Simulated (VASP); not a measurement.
# Ga2AsP (P1) in VASP: further runs, part 2 of 2

VASP 6.6.1.

## Step 4: Single point, r2SCAN

POSCAR reads:

```
Ga2AsP
1.0
    7.8626560021      0.0000000000      0.0000000000
    0.0000000000      7.8626560021      0.0000000000
    0.0000000000      0.0000000000      5.5531814462
P Ga As
4 8 4
Direct
    0.0003861291      0.0075227760     -0.0003866252
    0.0006683492      0.5018398362     -0.0036768112
    0.5071480933      0.0061858232      0.0125265131
    0.4993077402      0.4992881539      0.0007957601
    0.0028386082      0.2519600246      0.7555240254
    0.2486154805      0.0005640588      0.2433381681
   -0.0038737546      0.7507178234      0.7568045526
    0.2494913932      0.5002934122      0.2393878199
    0.4985410781      0.2467512250      0.7594639291
    0.7544993700     -0.0000033068      0.2437806171
    0.5011415988      0.7436592671      0.7569315069
    0.7474718465      0.4996866198      0.2416859620
    0.2475106376      0.2542139704      0.4997110264
    0.2508223684      0.7478243991      0.5034852592
    0.7508951172      0.2515627034      0.4996206277
    0.7488530591      0.7461941612      0.4962245564
```

INCAR.step1 reads:

```
ALGO = Normal
EDIFF = 1E-4
ENCUT = 520
GGA = PE
ISMEAR = -1
LASPH = True
LCHARG = False
LREAL = Auto
LWAVE = True
NBANDS = 86
NELM = 60
PREC = Accurate
SIGMA = 0.02
```

INCAR.step2 reads:

```
ALGO = Normal
EDIFF = 1E-6
ENCUT = 520
ISIF = 2
ISMEAR = -1
ISTART = 1
LASPH = True
LCHARG = True
LELF = True
LMIXTAU = True
LREAL = Auto
LVHAR = True
LWAVE = False
METAGGA = R2SCAN
NBANDS = 86
NELM = 60
PREC = Accurate
SIGMA = 0.02
```

KPOINTS reads:

```
k-points
0
Gamma
  2 2 2
```

Potentials or basis: VASP PAW PBE potentials, release 64 (P, Ga_d, As).

Started as:

```sh
cat potpaw_PBE.64/P/POTCAR potpaw_PBE.64/Ga_d/POTCAR potpaw_PBE.64/As/POTCAR > POTCAR
cp INCAR.step1 INCAR
mpirun -np 1 vasp_std > vasp.out
cp INCAR.step2 INCAR
mpirun -np 1 vasp_std > vasp.out
```

OUTCAR:

```text
EDIFF = 1E-6
   ENCUT = 520
   ISIF = 2
   ISMEAR = -1
   ISTART = 1
   LASPH = True
   LREAL = Auto
   METAGGA = R2SCAN
   NELM = 60
   PREC = Accurate

 ion  position               nearest neighbor table
   1  0.000  0.008  1.000-   5 2.35  10 2.36   6 2.38   7 2.43
   2  0.001  0.502  0.996-   7 2.37   5 2.38   8 2.38  12 2.41
   3  0.507  0.006  0.013-  10 2.33   9 2.36   6 2.40  11 2.51
   4  0.499  0.499  0.001-  11 2.35  12 2.37   8 2.37   9 2.40
   5  0.003  0.252  0.756-   1 2.35   2 2.38  13 2.39  15 2.44
   6  0.249  0.001  0.243-   1 2.38   3 2.40  13 2.45  14 2.46
[... 8 lines left out ...]
  15  0.751  0.252  0.500-  12 2.42  10 2.44   5 2.44   9 2.45
  16  0.749  0.746  0.496-  12 2.40   7 2.42  11 2.43  10 2.44

  LATTYP: Found a simple tetragonal cell.
 ALAT       =     7.8626560021
 C/A-ratio  =     0.7062729750

  Lattice vectors:

 A1 = (   7.8626560021,   0.0000000000,   0.0000000000)
 A2 = (   0.0000000000,   7.8626560021,   0.0000000000)
 A3 = (   0.0000000000,   0.0000000000,   5.5531814462)

Analysis of symmetry for initial positions (statically):
=====================================================================
 Subroutine PRICEL returns:
 Original cell was already a primitive cell.

 Routine SETGRP: Setting up the symmetry group for a
 simple tetragonal supercell.

 Subroutine GETGRP returns: Found  1 space group operations
 (whereof  1 operations were pure point group operations)
 out of a pool of 16 trial point group operations.

The static configuration has the point symmetry C_1 .

Analysis of symmetry for dynamics (positions and initial velocities):
=====================================================================
 Subroutine PRICEL returns:
 Original cell was already a primitive cell.

 Routine SETGRP: Setting up the symmetry group for a
 simple tetragonal supercell.

 Subroutine GETGRP returns: Found  1 space group operations
 (whereof  1 operations were pure point group operations)
 out of a pool of 16 trial point group operations.

The dynamic configuration has the point symmetry C_1 .

 Subroutine INISYM returns: Found  1 space group operations
 (whereof  1 operations are pure point group operations),
 and found     1 'primitive' translations

----------------------------------------------------------------------------------------

                                     Primitive cell

  volume of cell :     343.3052

  direct lattice vectors                    reciprocal lattice vectors
     7.862656002  0.000000000  0.000000000     0.127183486  0.000000000  0.000000000
     0.000000000  7.862656002  0.000000000     0.000000000  0.127183486  0.000000000
     0.000000000  0.000000000  5.553181446     0.000000000  0.000000000  0.180076954

  length of vectors
     7.862656002  7.862656002  5.553181446     0.127183486  0.127183486  0.180076954

  position of ions in fractional coordinates (direct lattice)
     0.000386129  0.007522776  0.999613375
     0.000668349  0.501839836  0.996323189
     0.507148093  0.006185823  0.012526513
     0.499307740  0.499288154  0.000795760
     0.002838608  0.251960025  0.755524025
     0.248615480  0.000564059  0.243338168
[... 58 lines left out ...]
  0.000000  0.000000  0.000000      1.000000
  0.500000  0.000000  0.000000      1.000000
  0.000000  0.500000  0.000000      1.000000
  0.500000  0.500000  0.000000      1.000000
  0.000000  0.000000  0.500000      1.000000
  0.500000  0.000000  0.500000      1.000000
  0.000000  0.500000  0.500000      1.000000
  0.500000  0.500000  0.500000      1.000000
   k-points           NKPTS =      8   k-points in BZ     NKDIM =      8   number of bands    NBANDS=     86
   number of dos      NEDOS =    301   number of ions     NIONS =     16
   total plane-waves  NPLWV = 151200
   dimension x,y,z NGX =    60 NGY =   60 NGZ =   42
   dimension x,y,z NGXF=   120 NGYF=  120 NGZF=   84
   ions per type =               4   8   4
   NGX,Y,Z   is equivalent  to a cutoff of  12.69, 12.69, 12.57 a.u.
   NGXF,Y,Z  is equivalent  to a cutoff of  25.37, 25.37, 25.15 a.u.
 SYSTEM =  unknown system
   PREC   = accura    normal or accurate (medium, high low for compatibility)
   ISTART =      1    job   : 0-new  1-cont  2-samecut
   ICHARG =      0    charge: 1-file 2-atom 10-const
   ISPIN  =      1    spin polarized calculation?
   LNONCOLLINEAR =      F non collinear calculations
   LSORBIT =      F    spin-orbit coupling
   LASPH  =      T    aspherical Exc in radial PAW
   ENCUT  =  520.0 eV  38.22 Ry    6.18 a.u.  14.62 14.62 10.33*2*pi/ulx,y,z
   NELM   =     60;   NELMIN=  2; NELMDL=  0     # of ELM steps
   EDIFF  = 0.1E-05   stopping-criterion for ELM
   LREAL  =      T    real-space projection
   EDIFFG = 0.1E-04   stopping-criterion for IOM
   NSW    =      0    number of steps for IOM
   IBRION =     -1    ionic relax: 0-MD 1-quasi-New 2-CG
   NFREE  =      0    steps in history (QN), initial steepest desc. (CG)
   ISIF   =      2    stress and relaxation
   ISYM   =      2    0-nonsym 1-usesym 2-fastsym
   POTIM  = 0.5000    time-step for ionic-motion
   TEBEG  =    0.0;   TEEND  =   0.0 temperature during run
   PSTRESS=    0.0 pullay stress
   NELECT =     144.0000    total number of electrons
   NUPDOWN=      -1.0000    fix difference up-down
   EMIN   =  10.00;   EMAX   =-10.00  energy-range for DOS
   EFERMI =   0.00;   METHOD = LEGACY
   ISMEAR =    -1;   SIGMA  =   0.02  broadening in eV -4-tet -1-fermi 0-gaus
   EFERMI_NEDOS =   21; number of points for ismear=-14 and -15
   IALGO  =     38    algorithm
   IMIX   =      4    mixing-type and parameters
     AMIX     =   0.40;   BMIX     =  1.00
     AMIX_MAG =   1.60;   BMIX_MAG =  1.00
  volume/ion in A,a.u.               =      21.46       144.80
  Fermi-wavevector in a.u.,A,eV,Ry     =   1.225469  2.315800 20.432866  1.501773
  Thomas-Fermi vector in A             =   2.360505
   LORBIT       =      0    0 simple, 1 ext, 2 COOP (PROOUT), +10 PAW based schemes
   METAGGA = R2SCAN    functional components
   LHFCALC =     F    Hartree Fock is set to
   AEXX    =    0.0000 exact exchange contribution
   IVDW    =     0    specifies the selected vdW correction
   LEPSILON=     F    determine dielectric tensor
   LRPA    =     F    only Hartree local field effects (RPA)
 non-spin polarized calculation
  energy-cutoff  :      520.00
  volume of cell :      343.31
 maximum number of plane-waves:      9300
 NGX is ok and might be reduce to    60
   NGX = 29   NGY = 29   NGZ = 21

 number of electron     143.9999997 magnetization

 Free energy of the ion-electron system (eV)
  ---------------------------------------------------
  ext. energy  EPLUGINS =         0.00000000
  ---------------------------------------------------
  free energy    TOTEN  =      -193.37113972 eV

  energy without entropy =     -193.37113972  energy(sigma->0) =     -193.37113972

 E-fermi :   4.5725     XC(G=0): -10.3809

 val. band max:        4.1316778558   @ k =   0.0000   0.0000   0.0000
 cond. band min:       5.5845498303   @ k =   0.0000   0.0000   0.0000
 fundamental gap:      1.4528719745
 Fermi energy:         4.5725346925

 k-point     1 :       0.0000    0.0000    0.0000
  band No.  band energies     occupation
      1     -11.2376      2.00000
      2     -11.2226      2.00000
      3     -11.2133      2.00000
      4     -11.1974      2.00000
      5     -11.1862      2.00000
      6     -11.1802      2.00000
[... 685 lines left out ...]
     83       9.7874      0.00000
     84       9.8458      0.00000
 [bands above 84 left out]

------------------------ aborting loop because EDIFF is reached ----------------------------------------

  FORCE on cell =-STRESS in cart. coord.  units (eV):
  Direction    XX          YY          ZZ          XY          YZ          ZX
  --------------------------------------------------------------------------------------
  -------------------------------------------------------------------------------------
  Total        1.4355926      0.7943345     -0.7668050     -0.0341610     -0.8505527      0.2784299
  in kB        6.6997930      3.7070939     -3.5786161     -0.1594265     -3.9694599      1.2994095
  external PRESSURE =       2.2760903 kB  Pullay stress =       0.0000000 kB

 VOLUME and BASIS-vectors are now :
 -----------------------------------------------------------------------------
  energy-cutoff  :      520.00
  volume of cell :      343.31
      direct lattice vectors                 reciprocal lattice vectors
     7.862656002  0.000000000  0.000000000     0.127183486  0.000000000  0.000000000
     0.000000000  7.862656002  0.000000000     0.000000000  0.127183486  0.000000000
     0.000000000  0.000000000  5.553181446     0.000000000  0.000000000  0.180076954

 POSITION                                       TOTAL-FORCE (eV/Angst)
 -----------------------------------------------------------------------------------
      0.00304      0.05915      5.55103         0.104142     -0.586436     -0.123361
      0.00525      3.94579      5.53276        -0.194873     -0.002907      0.248694
      3.98753      0.04864      0.06956        -0.587167     -0.727783     -0.643213
      3.92589      3.92573      0.00442         0.009300     -0.147253     -0.052782
      0.02232      1.98107      4.19556        -0.339701      0.224258      0.082336
      1.95478      0.00444      1.35130         0.249706     -0.007575      0.073155
[... 8 lines left out ...]
      5.90403      1.97795      2.77448        -0.071209     -0.147953      0.195724
      5.88797      5.86707      2.75562         0.056627      0.333492      0.118123
 -----------------------------------------------------------------------------------
    total drift:                                0.040395     -0.013361     -0.016999

  FREE ENERGIE OF THE ION-ELECTRON SYSTEM (eV)
  ---------------------------------------------------
  free  energy   TOTEN  =      -193.3711397208 eV

  energy  without entropy=     -193.3711397207  energy(sigma->0) =     -193.37113972
```

Run time: 30 min. Hardware: 1 thread of AMD EPYC 7R13, shared host; peak memory 0.51 GiB.

Results:

```yaml
Free_energy: -193.3711 eV
Pressure: 0.2 GPa
Largest_force: 1.135 eV/Å
Band_gap_on_the_k_mesh: 1.45 eV
```

Forces in eV/Å, atoms in the order of the input:
```
P    0.104 -0.586 -0.123
P   -0.195 -0.003  0.249
P   -0.587 -0.728 -0.643
P    0.009 -0.147 -0.053
Ga  -0.340  0.224  0.082
Ga   0.250 -0.008  0.073
Ga   0.232  0.193  0.132
Ga  -0.053  0.170 -0.052
Ga   0.138  0.205 -0.031
Ga   0.062  0.130  0.181
Ga  -0.014  0.660  0.382
Ga   0.277 -0.182 -0.304
As   0.331 -0.355 -0.053
As  -0.201  0.241 -0.153
As  -0.071 -0.148  0.196
As   0.057  0.333  0.118
```

Caveat: the k points lie up to 0.57 Å⁻¹ apart; the PAW data sets were made with another functional, which shifts forces and pressure a little. A k mesh can miss the band edges.

## Step 5: The runs side by side

```csv
cell,gap on the mesh (eV),pressure (GPa),largest force (eV/Å)
"as given, atomic positions A",1.43,0.3,1.36
"as given, atomic positions B",1.50,0.1,0.66
"as given, atomic positions C",1.45,0.2,1.13
```

Alike in all rows: task single point; level r2SCAN; potentials or basis VASP PAW PBE potentials, release 64 (P, Ga_d, As); no spin polarisation; k mesh 2 × 2 × 2; cutoff (eV) 520; smearing fermi-dirac 0.02 eV.

Caveats: all runs use coarse meshes; the PAW data sets were made with another functional, which shifts forces and pressure a little.

Absolute energies hang on the potentials; compare differences alone.
